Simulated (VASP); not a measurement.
# Mo (P-1) in VASP: settings compared, part 2 of 2

VASP 6.6.1. Earlier steps stand in the parts before.

### 3 Relaxation of cell and atoms, PBEsol

File INCAR:

```
SYSTEM = Mo
PREC = Accurate ; ENCUT = 600
EDIFF = 1E-6 ; ISMEAR = -1
SIGMA = 0.05 ; LREAL = .False.
LASPH = .True. ; NELM = 80
ALGO = Fast ; ISIF = 3
LWAVE = .False. ; LCHARG = .False.
GGA = PS ; IBRION = 2
NSW = 60 ; EDIFFG = -0.01
```

File KPOINTS:

```
regular mesh
0
Gamma
  11 11 10
  0 0 0
```

File POSCAR:

```
Mo
1.0
    2.8244807000     -0.0180516400     -0.0483609000
   -1.4278735300      2.3175461800      0.0145522700
   -0.0451728600     -0.0103847700      2.5373308300
Mo
1
Direct
    0.0000000000      0.0000000000      0.5000000000
```

Potentials or basis: VASP PAW PBE potentials, release 64 (Mo_sv).

Command:

```
$ cat potpaw_PBE.64/Mo_sv/POTCAR > POTCAR
$ mpirun -np 1 vasp_std > vasp.out
```

OUTCAR:

```text
SYSTEM = Mo
   PREC = Accurate
   ENCUT = 600
   EDIFF = 1E-6
   ISMEAR = -1
   LREAL = .False.
   LASPH = .True.
   NELM = 80
   ISIF = 3
   GGA = PS
   IBRION = 2
   NSW = 60
   EDIFFG = -0.01

 ion  position               nearest neighbor table
   1  0.000  0.000  0.500-

  LATTYP: Found a triclinic cell.
 ALAT       =     2.8249523647
 B/A-ratio  =     0.9636061948
 C/A-ratio  =     0.8983352041
 COS(alpha) =     0.0111980975
 COS(beta)  =     0.0348875442
 COS(gamma) =     0.5299847481

  Lattice vectors:

 A1 = (   2.8244807000,  -0.0180516400,  -0.0483609000)
 A2 = (   1.4278735300,  -2.3175461800,  -0.0145522700)
 A3 = (   0.0451728600,   0.0103847700,  -2.5373308300)

Analysis of symmetry for initial positions (statically):
=====================================================================
 Subroutine PRICEL returns:
 Original cell was already a primitive cell.

 Routine SETGRP: Setting up the symmetry group for a
 triclinic supercell.

 Subroutine GETGRP returns: Found  2 space group operations
 (whereof  2 operations were pure point group operations)
 out of a pool of  2 trial point group operations.

The static configuration has the point symmetry S_2 .

Analysis of symmetry for dynamics (positions and initial velocities):
=====================================================================
 Subroutine PRICEL returns:
 Original cell was already a primitive cell.

 Routine SETGRP: Setting up the symmetry group for a
 triclinic supercell.

 Subroutine GETGRP returns: Found  2 space group operations
 (whereof  2 operations were pure point group operations)
 out of a pool of  2 trial point group operations.

The dynamic configuration has the point symmetry S_2 .

 Subroutine INISYM returns: Found  2 space group operations
 (whereof  2 operations are pure point group operations),
 and found     1 'primitive' translations

----------------------------------------------------------------------------------------

                                     Primitive cell

  volume of cell :      16.5383

  direct lattice vectors                    reciprocal lattice vectors
     2.824480700 -0.018051640 -0.048360900     0.355570951  0.219026998  0.007226768
    -1.427873530  2.317546180  0.014552270     0.002799880  0.433204463  0.001822863
    -0.045172860 -0.010384770  2.537330830     0.006761037  0.001690057  0.394242231

  length of vectors
     2.824952365  2.722141599  2.537754159     0.417679008  0.433217346  0.394303822

  position of ions in fractional coordinates (direct lattice)
     0.000000000  0.000000000  0.500000000

  ion indices of the primitive-cell ions
   primitive index   ion index
                 1           1

----------------------------------------------------------------------------------------

 KPOINTS: regular mesh

Automatic generation of k-mesh.
 Grid dimensions read from file:
 generate k-points for:   11   11   10

 Generating k-lattice:
[... 56 lines left out ...]
   ISPIN  =      1    spin polarized calculation?
   LNONCOLLINEAR =      F non collinear calculations
   LSORBIT =      F    spin-orbit coupling
   LASPH  =      T    aspherical Exc in radial PAW
   ENCUT  =  600.0 eV  44.10 Ry    6.64 a.u.   5.64  5.44  5.07*2*pi/ulx,y,z
   NELM   =     80;   NELMIN=  2; NELMDL= -5     # of ELM steps
   EDIFF  = 0.1E-05   stopping-criterion for ELM
   LREAL  =      F    real-space projection
   EDIFFG = -.1E-01   stopping-criterion for IOM
   NSW    =     60    number of steps for IOM
   IBRION =      2    ionic relax: 0-MD 1-quasi-New 2-CG
   NFREE  =      1    steps in history (QN), initial steepest desc. (CG)
   ISIF   =      3    stress and relaxation
   ISYM   =      2    0-nonsym 1-usesym 2-fastsym
   POTIM  = 0.5000    time-step for ionic-motion
   TEBEG  =    0.0;   TEEND  =   0.0 temperature during run
   PSTRESS=    0.0 pullay stress
   NELECT =      14.0000    total number of electrons
   NUPDOWN=      -1.0000    fix difference up-down
   EMIN   =  10.00;   EMAX   =-10.00  energy-range for DOS
   EFERMI =   0.00;   METHOD = LEGACY
   ISMEAR =    -1;   SIGMA  =   0.05  broadening in eV -4-tet -1-fermi 0-gaus
   EFERMI_NEDOS =   21; number of points for ismear=-14 and -15
   IALGO  =     68    algorithm
   IMIX   =      4    mixing-type and parameters
     AMIX     =   0.40;   BMIX     =  1.00
     AMIX_MAG =   1.60;   BMIX_MAG =  1.00
  volume/ion in A,a.u.               =      16.54       111.61
  Fermi-wavevector in a.u.,A,eV,Ry     =   1.548653  2.926529 32.631197  2.398325
  Thomas-Fermi vector in A             =   2.653572
   LORBIT       =      0    0 simple, 1 ext, 2 COOP (PROOUT), +10 PAW based schemes
   GGA     = PS    functional components
   LHFCALC =     F    Hartree Fock is set to
   AEXX    =    0.0000 exact exchange contribution
   IVDW    =     0    specifies the selected vdW correction
   LEPSILON=     F    determine dielectric tensor
   LRPA    =     F    only Hartree local field effects (RPA)
 conjugate gradient relaxation of ions
 non-spin polarized calculation
 RMM-DIIS sequential band-by-band and
  energy-cutoff  :      600.00
  volume of cell :       16.54
 maximum number of plane-waves:       564
   NGX = 11   NGY = 11   NGZ = 11

--------------------------------------- Ionic step        1  -------------------------------------------

 number of electron      14.0000001 magnetization

 Free energy of the ion-electron system (eV)
  ---------------------------------------------------
  ext. energy  EPLUGINS =         0.00000000
  ---------------------------------------------------
  free energy    TOTEN  =       -10.90134637 eV

  energy without entropy =      -10.89429521  energy(sigma->0) =      -10.89782079

------------------------ aborting loop because EDIFF is reached ----------------------------------------

  FORCE on cell =-STRESS in cart. coord.  units (eV):
  Direction    XX          YY          ZZ          XY          YZ          ZX
  --------------------------------------------------------------------------------------
  -------------------------------------------------------------------------------------
  Total        0.0884435     -0.1859751     -1.0072220     -0.0034962     -0.0652766     -0.2976908
  in kB        8.5681347    -18.0166914    -97.5765378     -0.3386997     -6.3237906    -28.8393596
  external PRESSURE =     -35.6750315 kB  Pullay stress =       0.0000000 kB
[... 86 lines left out ...]
  FREE ENERGIE OF THE ION-ELECTRON SYSTEM (eV)
  ---------------------------------------------------
  free  energy   TOTEN  =       -10.9167049961 eV

  energy  without entropy=      -10.9103426129  energy(sigma->0) =      -10.91352380

[... ionic steps 4 to 34 ...]

--------------------------------------- Ionic step       35  -------------------------------------------

 number of electron      14.0000000 magnetization

------------------------ aborting loop because EDIFF is reached ----------------------------------------
[... 65 lines left out ...]
--------------------------------------- Ionic step       37  -------------------------------------------

 number of electron      13.9999999 magnetization

 Free energy of the ion-electron system (eV)
  ---------------------------------------------------
  ext. energy  EPLUGINS =         0.00000000
  ---------------------------------------------------
  free energy    TOTEN  =       -11.76390086 eV

  energy without entropy =      -11.75707551  energy(sigma->0) =      -11.76048818

 E-fermi :  12.7214     XC(G=0): -13.6297

 val. band max:       12.7200685261   @ k =  -0.0909  -0.0909   0.2000
 cond. band min:      12.7226382992   @ k =  -0.0909   0.1818   0.2000
 fundamental gap:      0.0025697731
 Fermi energy:        12.7214059330

 k-point     1 :       0.0000    0.0000    0.0000
  band No.  band energies     occupation
      1     -48.4376      2.00000
      2     -21.6901      2.00000
      3     -21.6837      2.00000
      4     -21.6756      2.00000
      5       5.4116      2.00000
      6      11.2235      2.00000
      7      11.3565      2.00000
      8      11.4800      2.00000
      9      14.4182      0.00000
     10      14.4607      0.00000
     11      27.4535      0.00000
[... 309 lines left out ...]
 k-point    24 :      -0.4545    0.1818    0.0000
  band No.  band energies     occupation
      1     -48.1766      2.00000
      2     -22.9024      2.00000
      3     -22.1884      2.00000
      4     -21.8021      2.00000
      5       8.3987      2.00000
      6       9.6609      2.00000
      7      11.1321      2.00000
      8      14.0430      0.00000
      9      15.3102      0.00000
     10      17.8984      0.00000
     11      25.7108      0.00000

 [... further k-points ...]
[... 5 lines left out ...]
  --------------------------------------------------------------------------------------
  -------------------------------------------------------------------------------------
  Total        0.0091067      0.0023005      0.0060098      0.0010641      0.0007512      0.0033050
  in kB        0.9502643      0.2400494      0.6271145      0.1110393      0.0783816      0.3448687
  external PRESSURE =       0.6058094 kB  Pullay stress =       0.0000000 kB
[... 16 lines left out ...]
  FREE ENERGIE OF THE ION-ELECTRON SYSTEM (eV)
  ---------------------------------------------------
  free  energy   TOTEN  =       -11.7639008598 eV

  energy  without entropy=      -11.7570755083  energy(sigma->0) =      -11.76048818

 reached required accuracy - stopping structural energy minimisation
```

OSZICAR:

```text
N       E                     dE             d eps       ncg     rms          rms(c)
DAV:   1     0.120255780952E+03    0.12026E+03   -0.10160E+04 13404   0.147E+03
DAV:   2    -0.960537681669E+01   -0.12986E+03   -0.12621E+03 14694   0.384E+02
[... 330 lines left out ...]
  36 F= -.11763902E+02 E0= -.11760486E+02  d E =-.362847E-04
       N       E                     dE             d eps       ncg     rms          rms(c)
DAV:   1    -0.117639287142E+02   -0.26896E-04   -0.11213E-03 14220   0.403E-01    0.302E-02
RMM:   2    -0.117639062092E+02    0.22505E-04   -0.18184E-05 13341   0.477E-02    0.136E-02
RMM:   3    -0.117639008355E+02    0.53737E-05   -0.10139E-05 13332   0.347E-02    0.242E-03
RMM:   4    -0.117639008598E+02   -0.24338E-07   -0.60467E-07  7573   0.108E-02
  37 F= -.11763901E+02 E0= -.11760488E+02  d E =-.351733E-04
```

CONTCAR:

```text
Mo
   1.00000000000000
     2.9455995107895614   -0.0289162276692830   -1.0439796536789057
    -1.4536153421143245    2.2447409665157774    0.5163211816105396
    -0.7244109054617613    0.0131692972337202    2.5937314315138904
  Mo
     1
Direct
     0.0000000000000000    0.0000000000000000    0.5000000000000000

  0.00000000E+00  0.00000000E+00  0.00000000E+00
```

Wall time 15 min (1 thread of Intel Xeon Platinum 8559C (Emerald Rapids), shared host); peak memory 0.34 GiB.

What came out:

```
Free energy                           : -11.7639 eV
Relaxed volume                        : 15.35 Å³/atom
Relaxed cell                          : a = 3.125 Å, b = 2.724 Å, c = 2.693 Å, α = 70.72°, β = 125.12°, γ = 125.03°
Space group after relaxing (to 0.1 Å) : Im-3m (No. 229)
Energy gained by relaxing             : 862.6 meV/atom
Ionic steps                           : 37
Pressure after relaxing               : 0.1 GPa
Band gap on the k mesh                : zero (bands 7 and 8 overlap by 4.92 eV)
```

The path:
| step | energy change (eV) | largest force (eV/Å) | pressure (GPa) | volume (Å³) |
| --- | --- | --- | --- | --- |
| 1 | 0.0000 | 0.0000 | -3.57 | 16.54 |
| 2 | 0.0054 | 0.0000 | 10.59 | 15.66 |
| 3 | -0.0154 | 0.0000 | 2.33 | 16.12 |
| 4 | -0.0405 | 0.0000 | -0.04 | 16.30 |
| 5 | -0.1394 | 0.0000 | -5.77 | 16.71 |
| 6 | -0.2511 | 0.0000 | -9.89 | 16.98 |
| 7 | -0.2501 | 0.0000 | -9.79 | 16.99 |
| 8 | -0.2514 | 0.0000 | -9.93 | 17.00 |
| 9 | -0.2552 | 0.0000 | -10.28 | 17.02 |
| 10 | -0.2617 | 0.0000 | -11.18 | 17.06 |
| 11 | -0.2709 | 0.0000 | -12.58 | 17.15 |
| 12 | -0.2756 | 0.0000 | -14.98 | 17.29 |
| 13 | -0.2758 | 0.0000 | -14.13 | 17.24 |
| 14 | -0.2851 | 0.0000 | -14.03 | 17.21 |
| 15 | -0.3128 | 0.0000 | -13.52 | 17.12 |
| 16 | -0.3666 | 0.0000 | -12.68 | 16.94 |
| 17 | -0.4670 | 0.0000 | -10.21 | 16.58 |
| 18 | -0.6282 | 0.0000 | -3.29 | 15.87 |
| 19 | -0.7187 | 0.0000 | 21.62 | 14.42 |
| 20 | -0.7319 | 0.0000 | 13.86 | 14.77 |
| 21 | -0.7872 | 0.0000 | 8.41 | 14.98 |
| 22 | -0.8459 | 0.0000 | -1.40 | 15.44 |
| 23 | -0.8481 | 0.0000 | -3.07 | 15.53 |
| 24 | -0.8547 | 0.0000 | -1.08 | 15.42 |
| 25 | -0.8583 | 0.0000 | 1.33 | 15.28 |
| 26 | -0.8583 | 0.0000 | 1.75 | 15.26 |
| 27 | -0.8603 | 0.0000 | 0.36 | 15.33 |
| 28 | -0.8611 | 0.0000 | -0.93 | 15.40 |
| 29 | -0.8620 | 0.0000 | -0.13 | 15.36 |
| 30 | -0.8623 | 0.0000 | 0.70 | 15.32 |
| 31 | -0.8625 | 0.0000 | 0.00 | 15.36 |
| 32 | -0.8625 | 0.0000 | -0.04 | 15.36 |
| 33 | -0.8625 | 0.0000 | -0.01 | 15.36 |
| 34 | -0.8625 | 0.0000 | 0.04 | 15.35 |
| 35 | -0.8625 | 0.0000 | 0.07 | 15.35 |
| 36 | -0.8626 | 0.0000 | 0.07 | 15.35 |
| 37 | -0.8626 | 0.0000 | 0.06 | 15.35 |

Final structure:
```
Mo
1.0
     2.94560   -0.02892   -1.04398
    -1.45362    2.24474    0.51632
    -0.72441    0.01317    2.59373
Mo
1
Direct
  0.00000 0.00000 0.50000
```

Caveat: the PAW data sets were made with another functional, which shifts forces and pressure a little.

### 4 Relaxation of cell and atoms, PBEsol, target pressure 2 GPa, at which the enthalpy is minimised

File INCAR:

```
SYSTEM = Mo
PREC = Accurate
ENCUT = 600
EDIFF = 1E-6
ISMEAR = -1
SIGMA = 0.05
LREAL = .FALSE.
LASPH = .TRUE.
NELM = 60
ALGO = Fast
ISIF = 3
LWAVE = .FALSE.
LCHARG = .FALSE.
GGA = PS
IBRION = 2
NSW = 60
EDIFFG = -0.01
PSTRESS = 20.0
```

File KPOINTS:

```
regular mesh
0
G
  11 11 10
  0 0 0
```

POSCAR is that of step 3.

Command:

```
$ cat potpaw_PBE.64/Mo_sv/POTCAR > POTCAR
$ mpirun -np 1 vasp_std > vasp.out
```

Run time: 15 min. Hardware: 1 thread of Intel Xeon Platinum 8559C (Emerald Rapids), shared host; peak memory 0.34 GiB.

The run converged. Its results:

```
Free energy                                                : -11.7632 eV
Relaxed volume                                             : 15.25 Å³/atom
Relaxed cell                                               : a = 3.118 Å, b = 2.717 Å, c = 2.687 Å, α = 70.73°, β = 125.12°, γ = 125.02°
Space group after relaxing (to 0.1 Å)                      : Im-3m (No. 229)
Energy change on relaxing (the run minimises the enthalpy) : -861.9 meV/atom
Ionic steps                                                : 40
Pressure after relaxing                                    : 2.0 GPa
Band gap on the k mesh                                     : zero (bands 7 and 8 overlap by 4.97 eV)
```

Stress tensor (GPa, compression positive):
```
2.09 0.01 0.02
0.01 1.93 0.00
0.02 0.00 2.01
```

Step by step:
```csv
step,energy change (eV),largest force (eV/Å),pressure (GPa),volume (Å³)
1,0.0000,0.0000,-3.57,16.54
2,0.0499,0.0000,19.61,15.18
3,-0.0117,0.0000,3.94,16.01
4,-0.0341,0.0000,2.23,16.14
5,-0.1083,0.0000,-1.28,16.41
6,-0.1779,0.0000,-1.16,16.53
7,-0.1787,0.0000,-1.17,16.53
8,-0.1809,0.0000,-1.53,16.55
9,-0.1850,0.0000,-1.97,16.58
10,-0.1917,0.0000,-3.10,16.63
11,-0.1998,0.0000,-4.92,16.73
12,-0.2044,0.0000,-8.00,16.89
13,-0.2152,0.0000,-7.80,16.85
14,-0.2481,0.0000,-7.17,16.75
15,-0.3143,0.0000,-6.03,16.55
16,-0.4427,0.0000,-2.70,16.12
17,-0.6310,0.0000,7.87,15.24
18,-0.2967,0.0000,57.53,13.36
19,-0.6582,0.0000,15.38,14.81
20,-0.7253,0.0000,9.08,15.05
21,-0.7992,0.0000,-2.45,15.58
22,-0.8038,0.0000,-4.65,15.70
23,-0.8262,0.0000,-1.90,15.51
24,-0.8474,0.0000,5.16,15.10
25,-0.8470,0.0000,6.26,15.04
26,-0.8570,0.0000,3.10,15.19
27,-0.8596,0.0000,1.06,15.29
28,-0.8594,0.0000,1.40,15.28
29,-0.8604,0.0000,1.86,15.25
30,-0.8607,0.0000,3.17,15.19
31,-0.8621,0.0000,1.41,15.28
32,-0.8618,0.0000,1.98,15.25
33,-0.8618,0.0000,1.90,15.26
34,-0.8619,0.0000,1.88,15.25
35,-0.8618,0.0000,2.10,15.25
36,-0.8619,0.0000,2.06,15.25
37,-0.8619,0.0000,2.01,15.25
38,-0.8619,0.0000,2.01,15.25
39,-0.8619,0.0000,2.02,15.25
40,-0.8619,0.0000,2.01,15.25
```

Final structure:
```
Mo
1.0
     2.94314   -0.02345   -1.02802
    -1.45615    2.23696    0.50854
    -0.73456    0.01153    2.58506
Mo
1
Direct
  0.00000 0.00000 0.50000
```

Levels at points of the mesh, in eV from the Fermi level:
```tsv
k point	band 3	band 4	band 5	band 6	band 7	band 8	band 9	band 10	band 11
(0.00, 0.00, 0.00)	-34.39	-34.38	-7.33	-1.51	-1.38	-1.26	1.71	1.75	14.74
(0.00, 0.00, 0.50)	-34.89	-34.40	-5.48	-3.43	1.69	1.81	2.32	5.05	12.18
```

Caveat: the cell is relaxed towards a set pressure, so the run minimises the enthalpy, not the energy; the PAW data sets were made with another functional, which shifts forces and pressure a little.

### 5 Single point, PBEsol-based global hybrid with 25 % exact exchange

POSCAR is that of step 4.

File INCAR.step1:

```
SYSTEM = Mo
PREC     = Accurate       ! precision mode
ENCUT    = 520            ! plane-wave cutoff, eV
EDIFF    = 1E-5           ! SCF threshold, eV
ISMEAR   = -1             ! smearing method
SIGMA    = 0.05           ! smearing width, eV
LREAL    = .False.        ! projectors in reciprocal space
LASPH    = .True.         ! aspherical terms in the spheres
NELM     = 100            ! most SCF steps
ALGO     = Normal         ! electronic algorithm
ISIF     = 2              ! what is computed and relaxed
LWAVE    = .True.         ! write WAVECAR
GGA      = PE             ! functional
NBANDS   = 13             ! bands
```

File INCAR.step2:

```
SYSTEM = Mo
PREC     = Accurate       ! precision mode
ENCUT    = 520            ! plane-wave cutoff, eV
EDIFF    = 1E-7           ! SCF threshold, eV
ISMEAR   = -1             ! smearing method
SIGMA    = 0.05           ! smearing width, eV
LREAL    = .False.        ! projectors in reciprocal space
LASPH    = .True.         ! aspherical terms in the spheres
NELM     = 100            ! most SCF steps
ALGO     = Normal         ! electronic algorithm
ISIF     = 2              ! what is computed and relaxed
LWAVE    = .False.        ! write WAVECAR
LCHARG   = .True.         ! write CHGCAR
GGA      = PS             ! functional
LHFCALC  = .True.         ! exact exchange
AEXX     = 0.25           ! exact-exchange fraction
PRECFOCK = Normal       
LELF     = .True.         ! ELF
LVHAR    = .True.       
ISTART   = 1            
NBANDS   = 13             ! bands
```

File KPOINTS:

```
regular mesh
0
Gamma
  6 6 5
  0 0 0
```

Command:

```
$ cat potpaw_PBE.64/Mo_sv/POTCAR > POTCAR
$ cp INCAR.step1 INCAR
$ mpirun -np 1 vasp_std > vasp.out
$ cp INCAR.step2 INCAR
$ mpirun -np 1 vasp_std > vasp.out
```

Wall time 82 min (1 thread of Intel Xeon 8259CL, shared host); peak memory 0.15 GiB.

The run converged. Its results:

```yaml
Free_energy: -13.7528 eV
Pressure: -6.4 GPa
Band_gap_on_the_k_mesh: zero (bands 7 and 8 overlap by 2.55 eV)
```

Stress tensor (GPa, compression positive):
```
  4.84  -1.03  -3.76
 -1.03 -15.53  -1.17
 -3.76  -1.17  -8.54
```

Levels at points of the mesh, in eV from the Fermi level:
```tsv
k point	band 5	band 6	band 7	band 8	band 9	band 10
(0.00, 0.00, 0.00)	-8.38	-5.85	-2.53	-0.49	5.38	5.65
(0.50, 0.00, 0.00)	-6.32	-4.56	0.84	2.09	4.91	5.14
(0.00, 0.50, 0.00)	-6.39	-4.32	1.43	2.03	4.47	5.41
(0.50, 0.50, 0.00)	-6.31	-4.62	0.64	2.11	5.00	5.16
```

Caveat: the k points lie up to 0.50 Å⁻¹ apart, too coarse for converged energies and pressures of a metal; the PAW data sets were made with another functional, which shifts forces and pressure a little.

### 6 Overview

| task | level | cell | k mesh | cutoff (eV) | grid for exact exchange (PRECFOCK) | share of exact exchange | screening parameter | gap on the mesh (eV) | pressure (GPa) |
| --- | --- | --- | --- | --- | --- | --- | --- | --- | --- |
| single point | HSE06 | as given | 6 × 6 × 5 | 520 | Normal | 0.25 | 0.2079 1/Å | none | -1.1 |
| relaxation of cell and atoms | PBEsol | relaxed | 11 × 11 × 10 | 600 | - | - | - | none | 0.1 |
| relaxation of cell and atoms | PBEsol | relaxed to 2 GPa | 11 × 11 × 10 | 600 | - | - | - | none | 2.0 |
| single point | PBEsol-based global hybrid with 25 % exact exchange | as given | 6 × 6 × 5 | 520 | Normal | 0.25 | - | none | -6.4 |

Alike in all rows: potentials or basis VASP PAW PBE potentials, release 64 (Mo_sv); no spin polarisation; smearing fermi-dirac 0.05 eV.

Caveats: some runs use coarse meshes; the PAW data sets were made with another functional, which shifts forces and pressure a little; the cell is relaxed towards a set pressure, so the run minimises the enthalpy, not the energy (at least some runs).

Absolute energies hang on the potentials; compare differences alone.

The gap in the log of VASP goes by the Fermi energy; the results here count the filled bands.